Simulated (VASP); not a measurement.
Al3GaN4: single point with r2SCAN

Crystal: Al3GaN4.

```xyz
8
Lattice="4.2692 0.0000 0.0000 0.0000 4.2692 0.0000 0.0000 0.0000 4.2692" Properties=species:S:1:pos:R:3 pbc="T T T"
Al    2.1346    2.1346    0.0000
Al    2.1346    0.0000    2.1346
Al    0.0000    2.1346    2.1346
Ga    0.0000    0.0000    0.0000
N     3.1776    3.1776    1.0916
N     3.1776    1.0916    3.1776
N     1.0916    3.1776    3.1776
N     1.0916    1.0916    1.0916
```

| Property | Result |
| --- | --- |
| Program | VASP 6.6.1 |
| Task | single point |
| Functional | r2SCAN |
| Potentials or basis | VASP PAW PBE potentials, release 64 (Al, Ga_d, N) |
| Cutoff | 520 eV |
| k mesh | 6 × 6 × 6 |
| Occupations | gaussian, width 0.02 eV |
| Spin | no spin polarisation |

The pressure is 22.8 GPa and the largest force is 0.084 eV/Å. The band gap on the k mesh is 4.08 eV.

Forces on the atoms (eV/Å):
```
Al   0.000  0.000  0.000
Al   0.000  0.000  0.000
Al   0.000  0.000  0.000
Ga   0.000  0.000  0.000
N   -0.048 -0.048  0.048
N   -0.048  0.048 -0.048
N    0.048 -0.048 -0.048
N    0.048  0.048  0.048
```

Levels at points of the mesh, in eV from the valence-band top:
| k point | band 18 | band 19 | band 20 | band 21 | band 22 | band 23 | band 24 | band 25 |
| --- | --- | --- | --- | --- | --- | --- | --- | --- |
| (0.00, 0.00, 0.00) | -2.18 | -0.01 | -0.01 | -0.01 | 4.08 | 4.08 | 4.08 | 4.90 |
| (0.50, 0.00, 0.00) | -1.37 | -1.37 | -1.00 | -1.00 | 6.74 | 6.81 | 7.02 | 7.02 |
| (0.50, 0.50, 0.00) | -0.95 | -0.60 | -0.55 | -0.55 | 8.69 | 8.69 | 8.81 | 8.92 |
| (0.50, 0.50, 0.50) | -0.65 | -0.35 | -0.35 | -0.35 | 7.03 | 8.62 | 8.62 | 8.62 |

It took 110 s on 1 thread of Intel(R) Xeon(R) Platinum 8259CL CPU @ 2.50GHz (Skylake/Cascade Lake), on a shared host, peak memory 0.21 GiB.

Caveat: the cell stands under pressure; the PAW data sets were made with another functional, which shifts forces and pressure a little. A k mesh can miss the band edges.
